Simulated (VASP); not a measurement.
## Be: single point with PBEsol

The system is Be.

```
CELL_PARAMETERS angstrom
-1.25256 1.25256 1.25256
1.25256 -1.25256 1.25256
1.25256 1.25256 -1.25256
ATOMIC_POSITIONS crystal
Be 0.00000 0.00000 0.00000
```

This isn't the form of Be at room conditions, which is hcp.

```
Program                : VASP 6.6.1
Task                   : single point
Functional             : PBEsol
Potentials or basis    : VASP PAW PBE potentials, release 64 (Be)
Cutoff                 : 600 eV
k mesh                 : 26 × 26 × 26
Occupations            : fermi-dirac, width 0.05 eV
Spin                   : no spin polarisation
Dipole correction      : no
Further INCAR settings : ALGO = Normal; EDIFF = 1e-06; NBANDS = 7
```

| Quantity | Value |
| --- | --- |
| Pressure | -1.5 GPa |
| Band gap on the k mesh | zero (bands 1 and 2 overlap by 5.29 eV) |

Levels at points of the mesh, in eV from the Fermi level:
```
           k point  band 1  band 2  band 3  band 4
(0.00, 0.00, 0.00)  -12.23   19.38   19.38   19.38
(0.50, 0.00, 0.00)   -5.23    0.40   12.25   15.46
(0.50, 0.50, 0.50)    3.96    3.96    3.96    9.82
```

Run time: 14 s on 1 thread of Intel(R) Xeon(R) Processor (Emerald Rapids), with other jobs on the host, peak memory 0.14 GiB.

Caveat: the PAW data sets were made with another functional, which shifts forces and pressure a little.
